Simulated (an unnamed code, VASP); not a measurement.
ZrVB4: VASP beside the unnamed code

```
Zr V B
1.0
     3.08467    0.00000    0.00000
    -1.54234    2.67140    0.00000
     0.00000    0.00000    6.57850
Zr V B
1 1 4
Cartesian
  0.0000 0.0000 3.2892
  0.0000 0.0000 0.0000
  0.0000 1.7809 5.0814
  0.0000 1.7809 1.4971
  1.5423 0.8905 5.0814
  1.5423 0.8905 1.4971
```

Alike in both runs: functional PBE; k mesh 12 × 12 × 6; occupations gaussian, width 0.1 eV; no spin polarisation.

The unnamed code relaxed the structure, and its values are those at the end. VASP's run is a single point on that final structure, the one shown.

```csv
,VASP,unnamed code
version,VASP 6.6.1,unnamed code
potentials or method,"VASP PAW PBE potentials, release 64 (Zr_sv, V_sv, B)","scalar-relativistic, plane waves, PAW"
plane-wave cutoff (eV),520,420
valence electrons in the cell,37,37
```

VASP gave:

| Item | Value |
| --- | --- |
| gap on the k mesh at the Fermi level (eV) | none |
| pressure (GPa) | 0.2 |

Task: What did the unnamed code give for the same quantities?

Result: gap on the k mesh at the Fermi level (eV): none; pressure (GPa): 0.0.

A gap of «none» marks a metal or a gap that the smearing closes. With one functional, cell and mesh, what is left measures potentials, basis and numerics.

Cost of the runs:

- unnamed code: 15 s of wall time on 1 thread of an Intel Xeon 6975P-C (Granite Rapids), started by `dft run input.yaml --threads 1 --pin off --max-ram 3072MiB --backend cpu --events-out ev --progress --plain --runs-dir out`.

Each run was timed once on a host shared with other jobs, which can slow it. The unnamed code's time covers its whole relaxation, of 5 steps. The unnamed code was a development build. These times show the scale of the cost.
